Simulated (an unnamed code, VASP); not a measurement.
**One calculation of PbSe, two programs**

```
CELL_PARAMETERS angstrom
2.15488 -6.13395 0.00000
2.15488 6.13395 0.00000
0.00000 0.00000 4.45049
ATOMIC_POSITIONS crystal
Pb 0.63176 0.36824 0.75000
Pb 0.36824 0.63176 0.25000
Se 0.86129 0.13871 0.75000
Se 0.13871 0.86129 0.25000
```

Alike in both runs: task single point; functional BLYP; k mesh 6 × 6 × 6; no spin polarisation.

|  | VASP | unnamed code |
| --- | --- | --- |
| version | VASP 6.6.1 | unnamed code |
| potentials or method | VASP PAW PBE potentials, release 64 (Pb_d, Se), cutoff 520 eV | plane waves, PAW |
| occupations | fermi-dirac, width 0.1 eV | fermi-dirac |
| valence electrons in the cell | 40 | 60 |

The unnamed code gave:

| Property | Result |
| --- | --- |
| pressure (GPa) | 4.3 |
| traceless stress, the component that is largest in VASP (GPa) | 0.20 |

What did VASP give for the same quantities?

Pressure (GPa): 4.5; traceless stress, the component that is largest in VASP (GPa): 0.21.

VASP's potentials were made for PBE, not for BLYP. VASP's potentials hold 40 valence electrons a cell and the unnamed code's 60, so a difference there can come from the potentials and not from the codes.

Neither program's run includes spin-orbit coupling.
